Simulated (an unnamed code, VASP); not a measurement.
AlN in VASP and in the unnamed code

INCAR

```
ALGO     = Normal         # electronic algorithm
EDIFF    = 1E-7           # SCF threshold, eV
EDIFFG   = -0.002         # ionic threshold
ENCUT    = 600            # plane-wave cutoff, eV
GGA      = CA             # functional
GGA_COMPAT= False        
IBRION   = 2              # ionic algorithm
ISIF     = 3              # what is computed and relaxed
ISMEAR   = 0              # smearing method
LASPH    = True           # aspherical terms in the spheres
LCHARG   = False          # write CHGCAR
LREAL    = False          # projectors in reciprocal space
LWAVE    = False          # write WAVECAR
NELM     = 120            # most SCF steps
NELMIN   = 4            
NSW      = 100            # ionic steps
PREC     = Accurate       # precision mode
SIGMA    = 0.02           # smearing width, eV
```

The input KPOINTS:

```
k-points
0
Gamma
  10 10 10
```

The input POSCAR:

```
AlN
1.0
    0.0000000000      2.1839935600      2.1839935600
    2.1839935600      0.0000000000      2.1839935600
    2.1839935600      2.1839935600      0.0000000000
Al N
1 1
Direct
    0.0000000000      0.0000000000      0.0000000000
    0.2500000000      0.2500000000      0.2500000000
```

Input for the unnamed code:

```yaml
crystal:
  lattice:
    - [0.0, 2.18399356, 2.18399356]
    - [2.18399356, 0.0, 2.18399356]
    - [2.18399356, 2.18399356, 0.0]
  atoms:
    - { symbol: Al, position: [0.0, 0.0, 0.0] }
    - { symbol: "N", position: [0.25, 0.25, 0.25] }
basis:
  ecutwfc: 420
kpoints:
  mp_grid: { grid: [10, 10, 10] }
hamiltonian:
  xc: lda
  pseudopotentials: { kind: paw, paw: { folder: soft_1 } }
scf:
  occupations: { method: gaussian, width: 0.02 }
output:
  forces: true
  stress: true
  eigenvalues: true
relax:
  adjacent_minimum: "off"
  f_tol: 0.002
  max_steps: 80
  cell: { stress_tol: 0.02 }
```

Alike in both runs: task relaxation of cell and atoms; functional LDA; k mesh 10 × 10 × 10; occupations gaussian, width 0.02 eV; no spin polarisation.

|  | VASP | unnamed code |
| --- | --- | --- |
| version | VASP 6.6.1 | unnamed code |
| potentials or method | VASP PAW LDA potentials, release 64 (Al, N), cutoff 600 eV | scalar-relativistic, plane waves, PAW |
| valence electrons in the cell | 8 | 8 |

|  | VASP | unnamed code | unnamed code less VASP |
| --- | --- | --- | --- |
| gap on the k mesh at the Fermi level, each at its own relaxed structure (eV) | 3.23 | 3.25 | +0.020 |
| relaxed volume (Å³/atom) | 10.26 | 10.23 | -0.028 |
| relaxed cell length with the largest relative difference (Å) | 3.073 | 3.070 | -0.0028 |

LDA's correlation is that of Perdew and Zunger in VASP and of Perdew and Wang (1992) in the unnamed code.

Time and hardware:

|  | VASP | unnamed code |
| --- | --- | --- |
| wall time | not given | 2.4 s |
| run on | 1 core | 2 threads |
| processor | Intel Xeon Platinum 8488C (Sapphire Rapids) | Intel Xeon 6975P-C (Granite Rapids) |
| launch command | `mpirun -np 1 vasp_std > vasp.out` | `dft run input.yaml --threads 2 --pin off --max-ram 6144MiB --backend cpu --events-out ev --progress --plain --runs-dir out` |

Each time is that of a single run on a host shared with other jobs, which can slow it. The unnamed code's time covers its whole relaxation, of 7 steps. The unnamed code was a development build.
